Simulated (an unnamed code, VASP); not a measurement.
**Two plane-wave programs on PbSe**

```
Pb Se
1.0
     4.26998    0.00000    0.00000
     0.00000    7.39582    0.00000
     0.00000    0.00000    7.64627
Pb Se
4 4
Direct
  0.50000 0.16667 0.75000
  0.00000 0.66667 0.75000
  0.00000 0.33333 0.25000
  0.50000 0.83333 0.25000
  0.00000 0.00000 0.00000
  0.50000 0.50000 0.00000
  0.00000 0.00000 0.50000
  0.50000 0.50000 0.50000
```

Alike in both runs: task single point; functional PBE; k mesh 4 × 2 × 2; occupations gaussian, width 0.1 eV; no spin polarisation.

|  | VASP | unnamed code |
| --- | --- | --- |
| version | VASP 6.6.1 | unnamed code |
| potentials or method | VASP PAW PBE potentials, release 64 (Pb_d, Se) | scalar-relativistic, plane waves, PAW |
| plane-wave cutoff (eV) | 520 | 420 |
| valence electrons in the cell | 80 | 120 |

VASP gave:

| Item | Value |
| --- | --- |
| gap on the k mesh at the Fermi level (eV) | 0.18 |
| least direct gap on the mesh (eV) | 0.18 |
| pressure (GPa) | 0.3 |
| traceless stress, the component that is largest in VASP (GPa) | 0.35 |

Question: Estimate the unnamed code's values.

Answer: gap on the k mesh at the Fermi level (eV): 0.17; least direct gap on the mesh (eV): 0.17; pressure (GPa): 0.3; traceless stress, the component that is largest in VASP (GPa): 0.36.

With one functional, cell and mesh, what is left measures potentials, basis and numerics. VASP's potentials hold 80 valence electrons a cell and the unnamed code's 120, so a difference there can come from the potentials and not from the codes.

The k mesh is coarse, so the values compare programs but aren't converged. Spin-orbit coupling is off throughout.

Cost of the runs:

- unnamed code: 9.8 s of wall time on 1 thread of an Arm Neoverse V1, started by `dft run input.yaml --threads 1 --pin off --max-ram 2048MiB --backend cpu --events-out ev --progress --plain --runs-dir out`.

Each time is that of a single run on a host shared with other jobs, which can slow it. A time includes anything else that the run computed. The unnamed code was a development build.
